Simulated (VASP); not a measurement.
A run of VASP 6.6.1 is set up as follows.

Contents of INCAR:

```
SYSTEM = Br
PREC = Accurate ; ENCUT = 500
EDIFF = 1E-7 ; ISMEAR = -1
SIGMA = 0.08 ; LREAL = .FALSE.
LASPH = .TRUE. ; NELM = 120
ALGO = Normal ; ISIF = 3
LWAVE = .FALSE. ; LCHARG = .FALSE.
GGA = PE ; IBRION = 2
NSW = 32 ; EDIFFG = -0.005
PSTRESS = 470.0 ; GGA_COMPAT = .FALSE.
NELMIN = 4
```

File KPOINTS:

```
Automatic mesh
0
G
  17 17 17
  0 0 0
```

The input POSCAR:

```
Br
1.0
   -1.6047508995      1.6047508995      1.6047508995
    1.6047508995     -1.6047508995      1.6047508995
    1.6047508995      1.6047508995     -1.6047508995
Br
1
Direct
    0.0000000000      0.0000000000      0.0000000000
```

Potentials or basis: VASP PAW PBE potentials, release 64 (Br).

Run with:

```console
$ cat potpaw_PBE.64/Br/POTCAR > POTCAR
$ mpirun -np 1 vasp_std > vasp.out
```

Problem. Predict the relaxed volume.

Solution. 16.54 Å³/atom.

Problem. Estimate the relaxed cell.

Solution. a = 2.780 Å, b = 2.780 Å, c = 2.780 Å, α = 109.47°, β = 109.47°, γ = 109.47°.

Problem. What does it give for the space group after relaxing (to 0.1 Å)?

Solution. Im-3m (No. 229).

Final structure:
```
Br
1.0
    -1.60491    1.60491    1.60491
     1.60491   -1.60491    1.60491
     1.60491    1.60491   -1.60491
Br
1
Direct
  0.00000 0.00000 0.00000
```

Caveat: the cell is relaxed towards a set pressure, so the run minimises the enthalpy, not the energy; an odd number of electrons without spin polarisation forces a metal; a magnetic or distorted state may lie lower.

Timing: the PBE cell relaxation behind this took 22 s (wall time) on one MPI rank of Intel Xeon 8481C. The host was shared, so the time is rough.
